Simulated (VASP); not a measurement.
Set up this calculation in VASP 6.6.1, as the native input.

| Item | Value |
| --- | --- |
| Task | single point |
| Functional | r2SCAN |
| Potentials or basis | VASP PAW PBE potentials, release 64 (Mg) |
| Cutoff | 520 eV |
| k mesh | 2 × 2 × 2 |
| Occupations | fermi-dirac, width 0.1 eV |
| Spin | no spin polarisation |
| Dipole correction | no |
| Further INCAR settings | ALGO = Normal; EDIFF = 1e-06; NBANDS = 25 |

The system is Mg (a cell with a defect).

```
Mg
1.0
     6.42000    0.00000    0.00000
    -4.81500    8.33982    0.00000
     0.00000    0.00000    5.21304
Mg
13
Direct
  0.94609 0.07067 0.00990
  0.20105 0.16113 0.50422
  0.07414 0.38664 0.82774
  0.15965 0.59068 0.42401
  0.84313 0.60204 0.07635
  0.11767 0.85228 0.71735
  0.35815 0.95409 0.18576
  0.75867 0.25353 0.32992
  0.39202 0.38816 0.12271
  0.61217 0.47428 0.59209
  0.57792 0.75319 0.97537
  0.68624 0.92242 0.55390
  0.55719 0.21793 0.83940
```

These files were run (other wordings do the same):

POSCAR

```
Mg
1.0
    6.4200000000      0.0000000000      0.0000000000
   -4.8150000000      8.3398250000      0.0000000000
    0.0000000000      0.0000000000      5.2130400000
Mg
13
Direct
   -0.0539111785      0.0706729458      0.0098982551
    0.2010503517      0.1611304794      0.5042163498
    0.0741379848      0.3866388084     -0.1722603318
    0.1596484070      0.5906838573      0.4240136274
   -0.1568663799      0.6020390116      0.0763470067
    0.1176709970      0.8522840707      0.7173549407
    0.3581514940     -0.0459122344      0.1857649279
    0.7586681240      0.2535304997      0.3299226555
    0.3920246434      0.3881616221      0.1227115081
    0.6121730772      0.4742785370      0.5920921382
    0.5779167537      0.7531932624     -0.0246305419
    0.6862367536      0.9224174368      0.5538994521
    0.5571859920      0.2179302323      0.8393950555
```

INCAR.step1

```
  PREC = Accurate
  ENCUT = 520
  ISMEAR = -1
  SIGMA = 0.1
  LREAL = False
  LASPH = True
  NELM = 60
  NBANDS = 25
  GGA = PE
  ALGO = Normal
  EDIFF = 1E-4
  LWAVE = True
  LCHARG = False
```

INCAR.step2

```
  PREC = Accurate
  ENCUT = 520
  EDIFF = 1E-6
  ISMEAR = -1
  SIGMA = 0.1
  LREAL = False
  LASPH = True
  NELM = 60
  ALGO = Normal
  ISIF = 2
  LWAVE = False
  LCHARG = True
  METAGGA = R2SCAN
  LMIXTAU = True
  LELF = True
  LVHAR = True
  NBANDS = 25
  ISTART = 1
```

KPOINTS

```
Automatic mesh
0
Gamma
  2 2 2
```

Potentials or basis: VASP PAW PBE potentials, release 64 (Mg).

Command:

```console
$ cat potpaw_PBE.64/Mg/POTCAR > POTCAR
$ cp INCAR.step1 INCAR
$ mpirun -np 1 vasp_std > vasp.out
$ cp INCAR.step2 INCAR
$ mpirun -np 1 vasp_std > vasp.out
```

Results of the run:

```
Pressure               : 6.4 GPa
Largest force          : 1.695 eV/Å
Band gap on the k mesh : zero (bands 13 and 14 overlap by 2.50 eV)
```

Caveat: the k points lie up to 0.60 Å⁻¹ apart, too coarse for converged energies and pressures of a metal; the atoms stand as in a frame of molecular dynamics; the PAW data sets were made with another functional, which shifts forces and pressure a little.

Run time: 5.3 min on 1 thread of AMD EPYC 9755 128-Core Processor, on a shared host, peak memory 0.35 GiB.
